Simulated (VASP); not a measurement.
# Ge3S4 (P-3m1) in VASP: a series of runs

Ge3S4 is run at these levels: PBE+D3(BJ); tasks: single point.

Everything below comes from runs of VASP 6.6.1. Logs are shortened: lines on timing, memory, paths and dates and some standing lists are left out, and cuts for length are marked.

## (1) The cell of the first run

The structure is trigonal, space group P-3m1 (No. 164). Conventional cell: a = 3.598 Å, b = 3.598 Å, c = 14.240 Å, α = 90.00°, β = 90.00°, γ = 120.00°. Within 2.7 Å of Ge (site symmetry 3m) lie 4 S at 2.05 to 2.45 Å. Ge (site symmetry -3m) has 2 S at 2.63 Å and 6 Ge at 3.60 Å within 3.6 Å. Within 2.7 Å of S (site symmetry 3m) lie 1 Ge at 2.05 Å. Within 3.2 Å of S (site symmetry 3m) lie 4 Ge at 2.45 to 2.63 Å.

## (2) Single point, PBE+D3(BJ)

Input file INCAR:

```
SYSTEM = Ge3S4
PREC = Accurate ; ENCUT = 520
EDIFF = 1E-6 ; ISMEAR = 0
SIGMA = 0.1 ; LREAL = .False.
LASPH = .True. ; NELM = 100
ALGO = Normal ; ISIF = 2
LWAVE = .False. ; LCHARG = .False.
GGA = PE ; IVDW = 12
NBANDS = 42
```

Input file KPOINTS:

```
Automatic mesh
0
Gamma
  6 6 2
  0 0 0
```

Input file POSCAR:

```
Ge3S4
1.0
    3.5981786193      0.0000000000      0.0000000000
   -1.7990893097      3.1161140917      0.0000000000
    0.0000000000      0.0000000000     14.2397781742
Ge S
3 4
Direct
    0.6666666667      0.3333333333      0.2245462466
    0.0000000000      0.0000000000      0.5000000000
    0.3333333333      0.6666666667      0.7754537534
    0.3333333333      0.6666666667      0.9195037288
    0.6666666667      0.3333333333      0.0804962712
    0.0000000000      0.0000000000      0.3153518147
    0.0000000000      0.0000000000      0.6846481853
```

Potentials or basis: VASP PAW PBE potentials, release 64 (Ge_d, S).

On the command line:

```
> cat potpaw_PBE.64/Ge_d/POTCAR potpaw_PBE.64/S/POTCAR > POTCAR
> mpirun -np 1 vasp_std > vasp.out
```

OUTCAR:

```text
SYSTEM = Ge3S4
   PREC = Accurate
   ENCUT = 520
   EDIFF = 1E-6
   ISMEAR = 0
   LREAL = .False.
   LASPH = .True.
   NELM = 100
   ISIF = 2
   GGA = PE
   IVDW = 12
 IVDW          = 12

 ion  position               nearest neighbor table
   1  0.667  0.333  0.225-   5 2.05   6 2.45   6 2.45   6 2.45
   2  0.000  0.000  0.500-   6 2.63   7 2.63
   3  0.333  0.667  0.775-   4 2.05   7 2.45   7 2.45   7 2.45
   4  0.333  0.667  0.920-   3 2.05
   5  0.667  0.333  0.080-   1 2.05
   6  0.000  0.000  0.315-   1 2.45   1 2.45   1 2.45   2 2.63
   7  0.000  0.000  0.685-   3 2.45   3 2.45   3 2.45   2 2.63

  LATTYP: Found a hexagonal cell.
 ALAT       =     3.5981786193
 C/A-ratio  =     3.9574961893

  Lattice vectors:

 A1 = (   3.5981786193,   0.0000000000,   0.0000000000)
 A2 = (  -1.7990893097,   3.1161140917,   0.0000000000)
 A3 = (   0.0000000000,   0.0000000000,  14.2397781742)

Analysis of symmetry for initial positions (statically):
=====================================================================
 Subroutine PRICEL returns:
 Original cell was already a primitive cell.

 Routine SETGRP: Setting up the symmetry group for a
 hexagonal supercell.

 Subroutine GETGRP returns: Found 12 space group operations
 (whereof 12 operations were pure point group operations)
 out of a pool of 24 trial point group operations.

The static configuration has the point symmetry D_3d.

Analysis of symmetry for dynamics (positions and initial velocities):
=====================================================================
 Subroutine PRICEL returns:
 Original cell was already a primitive cell.

 Routine SETGRP: Setting up the symmetry group for a
 hexagonal supercell.

 Subroutine GETGRP returns: Found 12 space group operations
 (whereof 12 operations were pure point group operations)
 out of a pool of 24 trial point group operations.

The dynamic configuration has the point symmetry D_3d.

 Subroutine INISYM returns: Found 12 space group operations
 (whereof 12 operations are pure point group operations),
 and found     1 'primitive' translations

----------------------------------------------------------------------------------------

                                     Primitive cell

  volume of cell :     159.6612

  direct lattice vectors                    reciprocal lattice vectors
     3.598178619  0.000000000  0.000000000     0.277918388  0.160456256  0.000000000
    -1.799089310  3.116114092  0.000000000     0.000000000  0.320912512  0.000000000
     0.000000000  0.000000000 14.239778174     0.000000000  0.000000000  0.070225813

  length of vectors
     3.598178619  3.598178619 14.239778174     0.320912512  0.320912512  0.070225813

  position of ions in fractional coordinates (direct lattice)
     0.666666667  0.333333333  0.224546247
     0.000000000  0.000000000  0.500000000
     0.333333333  0.666666667  0.775453753
     0.333333333  0.666666667  0.919503729
     0.666666667  0.333333333  0.080496271
     0.000000000  0.000000000  0.315351815
     0.000000000  0.000000000  0.684648185

  ion indices of the primitive-cell ions
   primitive index   ion index
                 1           1
                 2           2
                 3           3
                 4           4
                 5           5
                 6           6
                 7           7

----------------------------------------------------------------------------------------

 KPOINTS: Automatic mesh

Automatic generation of k-mesh.
 Grid dimensions read from file:
 generate k-points for:    6    6    2

 Generating k-lattice:

  Cartesian coordinates                     Fractional coordinates (reciprocal lattice)
     0.046319731  0.026742709  0.000000000     0.166666667  0.000000000  0.000000000
     0.000000000  0.053485419  0.000000000     0.000000000  0.166666667  0.000000000
     0.000000000  0.000000000  0.035112907     0.000000000  0.000000000  0.500000000

  Length of vectors
     0.053485419  0.053485419  0.035112907

  Shift w.r.t. Gamma in fractional coordinates (k-lattice)
     0.000000000  0.000000000  0.000000000

 Subroutine IBZKPT returns following result:
 ===========================================

 Found     14 irreducible k-points:

 Following reciprocal coordinates:
            Coordinates               Weight
  0.000000  0.000000  0.000000      1.000000
  0.166667 -0.000000  0.000000      6.000000
  0.333333  0.000000  0.000000      6.000000
  0.500000 -0.000000  0.000000      3.000000
  0.166667  0.166667  0.000000      6.000000
  0.333333  0.166667  0.000000     12.000000
  0.333333  0.333333  0.000000      2.000000
  0.000000  0.000000  0.500000      1.000000
  0.166667 -0.000000  0.500000      6.000000
  0.333333  0.000000  0.500000      6.000000
  0.500000 -0.000000  0.500000      3.000000
  0.166667  0.166667  0.500000      6.000000
  0.333333  0.166667  0.500000     12.000000
  0.333333  0.333333  0.500000      2.000000
   k-points           NKPTS =     14   k-points in BZ     NKDIM =     14   number of bands    NBANDS=     42
   number of dos      NEDOS =    301   number of ions     NIONS =      7
   total plane-waves  NPLWV =  84672
   dimension x,y,z NGX =    28 NGY =   28 NGZ =  108
   dimension x,y,z NGXF=    56 NGYF=   56 NGZF=  216
   ions per type =               3   4
   NGX,Y,Z   is equivalent  to a cutoff of  12.94, 12.94, 12.61 a.u.
   NGXF,Y,Z  is equivalent  to a cutoff of  25.87, 25.87, 25.22 a.u.
 SYSTEM =  Ge3S4
   PREC   = accura    normal or accurate (medium, high low for compatibility)
   ISTART =      0    job   : 0-new  1-cont  2-samecut
   ICHARG =      2    charge: 1-file 2-atom 10-const
   ISPIN  =      1    spin polarized calculation?
   LNONCOLLINEAR =      F non collinear calculations
   LSORBIT =      F    spin-orbit coupling
   LASPH  =      T    aspherical Exc in radial PAW
   ENCUT  =  520.0 eV  38.22 Ry    6.18 a.u.   6.69  6.69 26.48*2*pi/ulx,y,z
   NELM   =    100;   NELMIN=  2; NELMDL= -5     # of ELM steps
   EDIFF  = 0.1E-05   stopping-criterion for ELM
   LREAL  =      F    real-space projection
[... 7 lines left out ...]
   TEBEG  =    0.0;   TEEND  =   0.0 temperature during run
   PSTRESS=    0.0 pullay stress
   NELECT =      66.0000    total number of electrons
   NUPDOWN=      -1.0000    fix difference up-down
   EMIN   =  10.00;   EMAX   =-10.00  energy-range for DOS
   EFERMI =   0.00;   METHOD = LEGACY
   ISMEAR =     0;   SIGMA  =   0.10  broadening in eV -4-tet -1-fermi 0-gaus
   EFERMI_NEDOS =   21; number of points for ismear=-14 and -15
   IALGO  =     38    algorithm
   IMIX   =      4    mixing-type and parameters
     AMIX     =   0.40;   BMIX     =  1.00
     AMIX_MAG =   1.60;   BMIX_MAG =  1.00
  volume/ion in A,a.u.               =      22.81       153.92
  Fermi-wavevector in a.u.,A,eV,Ry     =   1.219522  2.304563 20.235053  1.487234
  Thomas-Fermi vector in A             =   2.354771
   LORBIT       =      0    0 simple, 1 ext, 2 COOP (PROOUT), +10 PAW based schemes
   GGA     = PE    functional components
   LHFCALC =     F    Hartree Fock is set to
   AEXX    =    0.0000 exact exchange contribution
   IVDW    =    12    specifies the selected vdW correction
   LEPSILON=     F    determine dielectric tensor
   LRPA    =     F    only Hartree local field effects (RPA)
 non-spin polarized calculation
 Gauss-broadening in eV      SIGMA  =   0.10
  energy-cutoff  :      520.00
  volume of cell :      159.66
 maximum number of plane-waves:      4337
 NGX is ok and might be reduce to    28

 number of electron      66.0000009 magnetization

 Free energy of the ion-electron system (eV)
  ---------------------------------------------------
  ext. energy  EPLUGINS =         0.00000000
  ---------------------------------------------------
  free energy    TOTEN  =       -28.17867504 eV

  energy without entropy =      -28.15756724  energy(sigma->0) =      -28.16812114

 E-fermi :   4.3510     XC(G=0):  -9.4740

 val. band max:        4.3391180919   @ k =   0.3333   0.0000   0.5000
 cond. band min:       4.4015349823   @ k =   0.5000  -0.0000   0.0000
 fundamental gap:      0.0624168904
 Fermi energy:         4.3510190842

 k-point     1 :       0.0000    0.0000    0.0000
  band No.  band energies     occupation
      1     -21.2676      2.00000
      2     -21.2676      2.00000
      3     -21.2676      2.00000
      4     -21.2676      2.00000
      5     -21.2618      2.00000
      6     -21.2617      2.00000
[... 34 lines left out ...]
     41       8.3170      0.00000
     42       8.3170      0.00000

 k-point     2 :       0.1667   -0.0000    0.0000
  band No.  band energies     occupation
      1     -21.2694      2.00000
      2     -21.2694      2.00000
      3     -21.2633      2.00000
      4     -21.2633      2.00000
      5     -21.2591      2.00000
      6     -21.2590      2.00000
[... 34 lines left out ...]
     41       8.3015      0.00000
     42       8.8434      0.00000

 k-point     3 :       0.3333    0.0000    0.0000
  band No.  band energies     occupation
      1     -21.2733      2.00000
      2     -21.2733      2.00000
      3     -21.2547      2.00000
      4     -21.2547      2.00000
      5     -21.2536      2.00000
      6     -21.2536      2.00000
[... 34 lines left out ...]
     41       8.4954      0.00000
     42       9.4271      0.00000

 k-point     4 :       0.5000   -0.0000    0.0000
  band No.  band energies     occupation
      1     -21.2753      2.00000
      2     -21.2753      2.00000
      3     -21.2509      2.00000
      4     -21.2508      2.00000
      5     -21.2504      2.00000
      6     -21.2504      2.00000
[... 394 lines left out ...]
     41       8.1847      0.00000
     42       9.7508      0.00000

 k-point    13 :       0.3333    0.1667    0.5000
  band No.  band energies     occupation
      1     -21.2710      2.00000
      2     -21.2710      2.00000
      3     -21.2550      2.00000
      4     -21.2550      2.00000
      5     -21.2506      2.00000
      6     -21.2506      2.00000
[... 34 lines left out ...]
     41       8.5286      0.00000
     42       9.4172      0.00000

 k-point    14 :       0.3333    0.3333    0.5000
  band No.  band energies     occupation
      1     -21.2662      2.00000
      2     -21.2662      2.00000
      3     -21.2563      2.00000
      4     -21.2563      2.00000
      5     -21.2519      2.00000
      6     -21.2519      2.00000
[... 34 lines left out ...]
     41       9.5977      0.00000
     42      10.2229      0.00000

------------------------ aborting loop because EDIFF is reached ----------------------------------------

 Edisp (eV)   -2.10751

 E8    (eV) :    -0.8483

  FORCE on cell =-STRESS in cart. coord.  units (eV):
  Direction    XX          YY          ZZ          XY          YZ          ZX
  --------------------------------------------------------------------------------------
  -------------------------------------------------------------------------------------
  Total      -0.04960    -0.04960    -0.17761     0.00000     0.00000    -0.00000
  in kB      -0.49769    -0.49769    -1.78231     0.00000     0.00000    -0.00000
  external pressure =       -0.93 kB  Pullay stress =        0.00 kB

 VOLUME and BASIS-vectors are now :
 -----------------------------------------------------------------------------
  energy-cutoff  :      520.00
  volume of cell :      159.66
      direct lattice vectors                 reciprocal lattice vectors
     3.598178619  0.000000000  0.000000000     0.277918388  0.160456256  0.000000000
    -1.799089310  3.116114092  0.000000000     0.000000000  0.320912512  0.000000000
     0.000000000  0.000000000 14.239778174     0.000000000  0.000000000  0.070225813

 POSITION                                       TOTAL-FORCE (eV/Angst)
 -----------------------------------------------------------------------------------
      1.79909      1.03870      3.19749         0.000000     -0.000000     -0.088147
      0.00000      0.00000      7.11989         0.000000      0.000000      0.000000
     -0.00000      2.07741     11.04229        -0.000000      0.000000      0.088147
     -0.00000      2.07741     13.09353        -0.000000      0.000000     -0.095031
      1.79909      1.03870      1.14625         0.000000     -0.000000      0.095031
      0.00000      0.00000      4.49054         0.000000     -0.000000     -0.009069
      0.00000      0.00000      9.74924         0.000000      0.000000      0.009069
 -----------------------------------------------------------------------------------
    total drift:                                0.000000     -0.000000      0.000000

  FREE ENERGIE OF THE ION-ELECTRON SYSTEM (eV)
  ---------------------------------------------------
  free  energy   TOTEN  =       -30.2861852541 eV

  energy  without entropy=      -30.2650774502  energy(sigma->0) =      -30.27563135
```

Run time: 69 s. Hardware: 1 thread of AMD EPYC 9R45 (Zen 5), shared host; peak memory 0.27 GiB.

What came out:

| Quantity | Value |
| --- | --- |
| Free energy | -30.2862 eV |
| Pressure | -0.1 GPa |
| Largest force | 0.095 eV/Å |
| Band gap on the k mesh | zero (bands 33 and 34 overlap by 1.53 eV) |
| Dispersion energy per atom | -0.301 eV |

Forces in eV/Å, atoms in the order of the input:
```
Ge   0.000  0.000 -0.088
Ge   0.000  0.000  0.000
Ge   0.000  0.000  0.088
S    0.000  0.000 -0.095
S    0.000  0.000  0.095
S    0.000  0.000 -0.009
S    0.000  0.000  0.009
```

Stress tensor (GPa, compression positive):
```
-0.05  0.00  0.00
 0.00 -0.05  0.00
 0.00  0.00 -0.18
```

Levels at points of the mesh, in eV from the Fermi level:
| k point | band 31 | band 32 | band 33 | band 34 | band 35 | band 36 |
| --- | --- | --- | --- | --- | --- | --- |
| (0.00, 0.00, 0.00) | -0.18 | -0.11 | -0.02 | -0.02 | 2.26 | 3.04 |
| (0.50, 0.00, 0.00) | -2.07 | -1.24 | -0.33 | -0.14 | 0.05 | 1.19 |
| (0.00, 0.00, 0.50) | -0.48 | -0.01 | -0.01 | 0.18 | 2.10 | 2.91 |
| (0.50, 0.00, 0.50) | -2.25 | -1.23 | -0.35 | -0.16 | 0.36 | 1.17 |

## (3) Single point, PBE+D3(BJ)

This run uses another cell than the first one, of 22.64 Å³/atom.

Input file INCAR:

```
SYSTEM = Ge3S4
  PREC = Accurate
  ENCUT = 520
  EDIFF = 1E-6
  ISMEAR = 0
  SIGMA = 0.1
  LREAL = .False.
  LASPH = .True.
  NELM = 80
  ALGO = Normal
  ISIF = 2
  LWAVE = .False.
  LCHARG = .False.
  GGA = PE
  IVDW = 12
  NBANDS = 42
```

Input file KPOINTS:

```
Automatic mesh
0
Gamma
  12 12 4
  0 0 0
```

Input file POSCAR:

```
Ge3S4
1.0
    3.5829696320      0.0000000000      0.0000000000
   -1.7914848160      3.1029427223      0.0000000000
    0.0000000000      0.0000000000     14.2516085047
Ge S
3 4
Direct
    0.6666666667      0.3333333333      0.2240495601
    0.0000000000      0.0000000000      0.5000000000
    0.3333333333      0.6666666667      0.7759504399
    0.3333333333      0.6666666667      0.9199748201
    0.6666666667      0.3333333333      0.0800251799
    0.0000000000      0.0000000000      0.3160925384
    0.0000000000      0.0000000000      0.6839074616
```

Potentials or basis: VASP PAW PBE potentials, release 64 (Ge_d, S).

On the command line:

```
> cat potpaw_PBE.64/Ge_d/POTCAR potpaw_PBE.64/S/POTCAR > POTCAR
> mpirun -np 1 vasp_std > vasp.out
```

It took 5.1 min on 1 thread of AMD EPYC 9R45 (Zen 5), shared host; peak memory 0.47 GiB.

It converged, with:

```yaml
Free_energy: -30.2786 eV
Pressure: -0.2 GPa
Largest_force: 0.105 eV/Å
Band_gap_on_the_k_mesh: zero (bands 33 and 34 overlap by 1.68 eV)
Dispersion_energy_per_atom: -0.303 eV
```

Forces in eV/Å, atoms in the order of the input:
```
Ge   0.000  0.000 -0.103
Ge   0.000  0.000  0.000
Ge   0.000  0.000  0.103
S    0.000  0.000 -0.105
S    0.000  0.000  0.105
S    0.000  0.000 -0.003
S    0.000  0.000  0.003
```

Stress tensor (GPa, compression positive):
```
-0.07  0.00  0.00
 0.00 -0.07  0.00
 0.00  0.00 -0.44
```

Levels at points of the mesh, in eV from the Fermi level:
```
           k point  band 31  band 32  band 33  band 34  band 35  band 36
(0.00, 0.00, 0.00)    -0.14    -0.05     0.00     0.00     2.30     3.07
(0.50, 0.00, 0.00)    -2.07    -1.26    -0.32    -0.15     0.02     1.16
(0.00, 0.00, 0.50)    -0.48     0.01     0.01     0.25     2.14     2.95
(0.50, 0.00, 0.50)    -2.25    -1.25    -0.35    -0.17     0.36     1.10
```

The gap in the log of VASP goes by the Fermi energy; the results here count the filled bands.